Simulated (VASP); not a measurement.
# Ga (I-43d) in VASP: further runs

The runs below take Ga through single point, with PBE.

Program: VASP 6.6.1. These are calculated values, not measurements. Logs are shortened: lines on timing, memory, paths and dates and some standing lists are left out, and cuts for length are marked.

## (1) The cell of the first run

Symmetry: I-43d, No. 220, cubic system. Conventional cell: a = 5.850 Å, b = 5.850 Å, c = 5.850 Å, α = 90.00°, β = 90.00°, γ = 90.00°. Within 3.6 Å of Ga (site symmetry -4) lie 12 Ga at 2.74 to 3.27 Å.

## (2) Single point, PBE (16.68 Å³/atom)

Input file INCAR:

```
SYSTEM = Ga
ALGO = Fast
EDIFF = 1E-7
ENCUT = 520
GGA = PE
ISIF = 2
ISMEAR = 0
LASPH = .TRUE.
LCHARG = .FALSE.
LREAL = .FALSE.
LWAVE = .FALSE.
NBANDS = 48
NELM = 80
PREC = Accurate
SIGMA = 0.1
```

Input file KPOINTS:

```
k-points
0
G
  8 8 8
  0 0 0
```

Input file POSCAR:

```
Ga
1.0
   -2.9247799622      2.9247799622      2.9247799622
    2.9247799622     -2.9247799622      2.9247799622
    2.9247799622      2.9247799622     -2.9247799622
Ga
6
Direct
    0.2500000000      0.1250000000      0.8750000000
    0.1250000000      0.8750000000      0.2500000000
    0.7500000000      0.3750000000      0.6250000000
    0.8750000000      0.2500000000      0.1250000000
    0.6250000000      0.7500000000      0.3750000000
    0.3750000000      0.6250000000      0.7500000000
```

Potentials or basis: VASP PAW PBE potentials, release 64 (Ga_d).

Launch:

```sh
$ cat potpaw_PBE.64/Ga_d/POTCAR > POTCAR
$ mpirun -np 1 vasp_std > vasp.out
```

OUTCAR:

```text
SYSTEM = Ga
   EDIFF = 1E-7
   ENCUT = 520
   GGA = PE
   ISIF = 2
   ISMEAR = 0
   LASPH = .TRUE.
   LREAL = .FALSE.
   NELM = 80
   PREC = Accurate

 ion  position               nearest neighbor table
   1  0.250  0.125  0.875-   4 2.74   4 2.74   2 2.74   5 2.74   6 2.74   2 2.74   6 2.74   5 2.74

   2  0.125  0.875  0.250-   3 2.74   1 2.74   1 2.74   4 2.74   5 2.74   4 2.74   3 2.74   5 2.74

   3  0.750  0.375  0.625-   5 2.74   5 2.74   4 2.74   6 2.74   6 2.74   4 2.74   2 2.74   2 2.74

   4  0.875  0.250  0.125-   1 2.74   1 2.74   2 2.74   2 2.74   3 2.74   3 2.74   6 2.74   6 2.74

   5  0.625  0.750  0.375-   3 2.74   3 2.74   2 2.74   1 2.74   6 2.74   6 2.74   1 2.74   2 2.74

   6  0.375  0.625  0.750-   4 2.74   5 2.74   1 2.74   3 2.74   5 2.74   1 2.74   3 2.74   4 2.74

  LATTYP: Found a body centered cubic cell.
 ALAT       =     5.8495599244

  Lattice vectors:

 A1 = (  -2.9247799622,   2.9247799622,   2.9247799622)
 A2 = (   2.9247799622,  -2.9247799622,   2.9247799622)
 A3 = (   2.9247799622,   2.9247799622,  -2.9247799622)

Analysis of symmetry for initial positions (statically):
=====================================================================
 Subroutine PRICEL returns:
 Original cell was already a primitive cell.

 Routine SETGRP: Setting up the symmetry group for a
 body centered cubic supercell.

 Subroutine GETGRP returns: Found 24 space group operations
 (whereof  3 operations were pure point group operations)
 out of a pool of 48 trial point group operations.

The static configuration has the point symmetry C_3 .
 The point group associated with its full space group is T_d .

Analysis of symmetry for dynamics (positions and initial velocities):
=====================================================================
 Subroutine PRICEL returns:
 Original cell was already a primitive cell.

 Routine SETGRP: Setting up the symmetry group for a
 body centered cubic supercell.

 Subroutine GETGRP returns: Found 24 space group operations
 (whereof  3 operations were pure point group operations)
 out of a pool of 48 trial point group operations.

The dynamic configuration has the point symmetry C_3 .
 The point group associated with its full space group is T_d .

 Subroutine INISYM returns: Found 24 space group operations
 (whereof  3 operations are pure point group operations),
 and found     1 'primitive' translations

----------------------------------------------------------------------------------------

                                     Primitive cell

  volume of cell :     100.0782

  direct lattice vectors                    reciprocal lattice vectors
    -2.924779962  2.924779962  2.924779962     0.000000000  0.170953031  0.170953031
     2.924779962 -2.924779962  2.924779962     0.170953031  0.000000000  0.170953031
     2.924779962  2.924779962 -2.924779962     0.170953031  0.170953031  0.000000000

  length of vectors
     5.065867495  5.065867495  5.065867495     0.241764095  0.241764095  0.241764095

  position of ions in fractional coordinates (direct lattice)
     0.250000000  0.125000000  0.875000000
     0.125000000  0.875000000  0.250000000
     0.750000000  0.375000000  0.625000000
     0.875000000  0.250000000  0.125000000
     0.625000000  0.750000000  0.375000000
     0.375000000  0.625000000  0.750000000

  ion indices of the primitive-cell ions
   primitive index   ion index
                 1           1
                 2           2
                 3           3
                 4           4
                 5           5
                 6           6

----------------------------------------------------------------------------------------

 KPOINTS: k-points

Automatic generation of k-mesh.
 Grid dimensions read from file:
 generate k-points for:    8    8    8

 Generating k-lattice:

  Cartesian coordinates                     Fractional coordinates (reciprocal lattice)
     0.000000000  0.021369129  0.021369129     0.125000000  0.000000000  0.000000000
     0.021369129  0.000000000  0.021369129     0.000000000  0.125000000  0.000000000
     0.021369129  0.021369129  0.000000000     0.000000000  0.000000000  0.125000000

  Length of vectors
     0.030220512  0.030220512  0.030220512

  Shift w.r.t. Gamma in fractional coordinates (k-lattice)
     0.000000000  0.000000000  0.000000000

 Subroutine IBZKPT returns following result:
 ===========================================

 Found     29 irreducible k-points:

 Following reciprocal coordinates:
            Coordinates               Weight
  0.000000  0.000000  0.000000      1.000000
  0.125000  0.000000  0.000000     12.000000
  0.250000  0.000000  0.000000     12.000000
  0.375000  0.000000  0.000000     12.000000
  0.500000  0.000000  0.000000      6.000000
  0.125000  0.125000  0.000000     24.000000
[... 16 lines left out ...]
 -0.250000  0.250000  0.250000      6.000000
 -0.375000  0.375000  0.250000     24.000000
 [... further k-points ...]
   k-points           NKPTS =     29   k-points in BZ     NKDIM =     29   number of bands    NBANDS=     48
   number of dos      NEDOS =    301   number of ions     NIONS =      6
   total plane-waves  NPLWV =  64000
   dimension x,y,z NGX =    40 NGY =   40 NGZ =   40
   dimension x,y,z NGXF=    80 NGYF=   80 NGZF=   80
   ions per type =               6
   NGX,Y,Z   is equivalent  to a cutoff of  13.13, 13.13, 13.13 a.u.
   NGXF,Y,Z  is equivalent  to a cutoff of  26.25, 26.25, 26.25 a.u.
 SYSTEM =  Ga
   PREC   = accura    normal or accurate (medium, high low for compatibility)
   ISTART =      0    job   : 0-new  1-cont  2-samecut
   ICHARG =      2    charge: 1-file 2-atom 10-const
   ISPIN  =      1    spin polarized calculation?
   LNONCOLLINEAR =      F non collinear calculations
   LSORBIT =      F    spin-orbit coupling
   LASPH  =      T    aspherical Exc in radial PAW
   ENCUT  =  520.0 eV  38.22 Ry    6.18 a.u.   9.42  9.42  9.42*2*pi/ulx,y,z
   NELM   =     80;   NELMIN=  2; NELMDL= -5     # of ELM steps
   EDIFF  = 0.1E-06   stopping-criterion for ELM
   LREAL  =      F    real-space projection
   EDIFFG = 0.1E-05   stopping-criterion for IOM
   NSW    =      0    number of steps for IOM
   IBRION =     -1    ionic relax: 0-MD 1-quasi-New 2-CG
   NFREE  =      0    steps in history (QN), initial steepest desc. (CG)
   ISIF   =      2    stress and relaxation
   ISYM   =      2    0-nonsym 1-usesym 2-fastsym
   POTIM  = 0.5000    time-step for ionic-motion
   TEBEG  =    0.0;   TEEND  =   0.0 temperature during run
   PSTRESS=    0.0 pullay stress
   NELECT =      78.0000    total number of electrons
   NUPDOWN=      -1.0000    fix difference up-down
   EMIN   =  10.00;   EMAX   =-10.00  energy-range for DOS
   EFERMI =   0.00;   METHOD = LEGACY
   ISMEAR =     0;   SIGMA  =   0.10  broadening in eV -4-tet -1-fermi 0-gaus
   EFERMI_NEDOS =   21; number of points for ismear=-14 and -15
   IALGO  =     68    algorithm
   IMIX   =      4    mixing-type and parameters
     AMIX     =   0.40;   BMIX     =  1.00
     AMIX_MAG =   1.60;   BMIX_MAG =  1.00
  volume/ion in A,a.u.               =      16.68       112.56
  Fermi-wavevector in a.u.,A,eV,Ry     =   1.506583  2.847030 30.882415  2.269793
  Thomas-Fermi vector in A             =   2.617282
   LORBIT       =      0    0 simple, 1 ext, 2 COOP (PROOUT), +10 PAW based schemes
   GGA     = PE    functional components
   LHFCALC =     F    Hartree Fock is set to
   AEXX    =    0.0000 exact exchange contribution
   IVDW    =     0    specifies the selected vdW correction
   LEPSILON=     F    determine dielectric tensor
   LRPA    =     F    only Hartree local field effects (RPA)
 non-spin polarized calculation
 RMM-DIIS sequential band-by-band and
 Gauss-broadening in eV      SIGMA  =   0.10
  energy-cutoff  :      520.00
  volume of cell :      100.08
 maximum number of plane-waves:      2731
 NGX is ok and might be reduce to    40
   NGX = 19   NGY = 19   NGZ = 19

 number of electron      77.9999976 magnetization

 Free energy of the ion-electron system (eV)
  ---------------------------------------------------
  ext. energy  EPLUGINS =         0.00000000
  ---------------------------------------------------
  free energy    TOTEN  =       -16.95555122 eV

  energy without entropy =      -16.94171577  energy(sigma->0) =      -16.94863349

 E-fermi :   6.7039     XC(G=0): -11.6293

 val. band max:        6.6772220759   @ k =  -0.3750   0.5000   0.2500
 cond. band min:       6.7235537981   @ k =  -0.3750  -0.3750   0.1250
 fundamental gap:      0.0463317222
 Fermi energy:         6.7039413059

 k-point     1 :       0.0000    0.0000    0.0000
  band No.  band energies     occupation
      1      -8.4900      2.00000
      2      -8.4415      2.00000
      3      -8.4415      2.00000
      4      -8.3994      2.00000
      5      -8.3994      2.00000
      6      -8.3994      2.00000
[... 40 lines left out ...]
     47      13.3484      0.00000
     48      13.3486      0.00000

 k-point     2 :       0.1250    0.0000    0.0000
  band No.  band energies     occupation
      1      -8.4869      2.00000
      2      -8.4646      2.00000
      3      -8.4610      2.00000
      4      -8.4314      2.00000
      5      -8.4197      2.00000
      6      -8.4149      2.00000
[... 40 lines left out ...]
     47      13.7309      0.00000
     48      15.0689      0.00000

 k-point     3 :       0.2500    0.0000    0.0000
  band No.  band energies     occupation
      1      -8.5067      2.00000
      2      -8.4994      2.00000
      3      -8.4847      2.00000
      4      -8.4607      2.00000
      5      -8.4290      2.00000
      6      -8.4180      2.00000
[... 40 lines left out ...]
     47      14.0623      0.00000
     48      15.0614      0.00000

 k-point     4 :       0.3750    0.0000    0.0000
  band No.  band energies     occupation
      1      -8.5404      2.00000
      2      -8.5320      2.00000
      3      -8.4765      2.00000
      4      -8.4643      2.00000
      5      -8.4333      2.00000
      6      -8.4176      2.00000
[... 958 lines left out ...]
     47      15.4041      0.00000
     48      15.7505      0.00000

 k-point    23 :      -0.2500    0.2500    0.2500
  band No.  band energies     occupation
      1      -8.5187      2.00000
      2      -8.5094      2.00000
      3      -8.5094      2.00000
      4      -8.5028      2.00000
      5      -8.4490      2.00000
      6      -8.4472      2.00000
[... 40 lines left out ...]
     47      13.3647      0.00000
     48      13.9785      0.00000

 k-point    24 :      -0.3750    0.3750    0.2500
  band No.  band energies     occupation
      1      -8.5306      2.00000
      2      -8.5271      2.00000
      3      -8.5115      2.00000
      4      -8.5031      2.00000
      5      -8.4673      2.00000
      6      -8.4563      2.00000
[... 40 lines left out ...]
     47      12.7231      0.00000
     48      13.4307      0.00000

 [... further k-points ...]

------------------------ aborting loop because EDIFF is reached ----------------------------------------

  FORCE on cell =-STRESS in cart. coord.  units (eV):
  Direction    XX          YY          ZZ          XY          YZ          ZX
  --------------------------------------------------------------------------------------
  -------------------------------------------------------------------------------------
  Total        5.3707500      5.3707500      5.3707500      0.0000000     -0.0000000      0.0000000
  in kB       85.9816807     85.9816807     85.9816807      0.0000000     -0.0000000      0.0000000
  external PRESSURE =      85.9816807 kB  Pullay stress =       0.0000000 kB

 VOLUME and BASIS-vectors are now :
 -----------------------------------------------------------------------------
  energy-cutoff  :      520.00
  volume of cell :      100.08
      direct lattice vectors                 reciprocal lattice vectors
    -2.924779962  2.924779962  2.924779962     0.000000000  0.170953031  0.170953031
     2.924779962 -2.924779962  2.924779962     0.170953031  0.000000000  0.170953031
     2.924779962  2.924779962 -2.924779962     0.170953031  0.170953031  0.000000000

 POSITION                                       TOTAL-FORCE (eV/Angst)
 -----------------------------------------------------------------------------------
      2.19358      2.92478     -1.46239         0.000000      0.000000      0.000000
      2.92478     -1.46239      2.19358         0.000000      0.000000     -0.000000
      0.73119      2.92478      1.46239         0.000000     -0.000000      0.000000
     -1.46239      2.19358      2.92478        -0.000000      0.000000     -0.000000
      1.46239      0.73119      2.92478        -0.000000     -0.000000     -0.000000
      2.92478      1.46239      0.73119         0.000000      0.000000     -0.000000
 -----------------------------------------------------------------------------------
    total drift:                               -0.000000     -0.000000     -0.000000

  FREE ENERGIE OF THE ION-ELECTRON SYSTEM (eV)
  ---------------------------------------------------
  free  energy   TOTEN  =       -16.9555512210 eV

  energy  without entropy=      -16.9417157673  energy(sigma->0) =      -16.94863349
```

Wall time 2.3 min (1 thread of Intel Xeon 6975P-C (Granite Rapids), shared host); peak memory 0.28 GiB.

Results:

| Item | Value |
| --- | --- |
| Free energy | -16.9556 eV |
| Pressure | 8.6 GPa |
| Band gap on the k mesh | zero (bands 39 and 40 overlap by 4.18 eV) |

Caveat: the cell stands under pressure.

[end of part 1 of 2]

The gap in the log of VASP goes by the Fermi energy; the results here count the filled bands.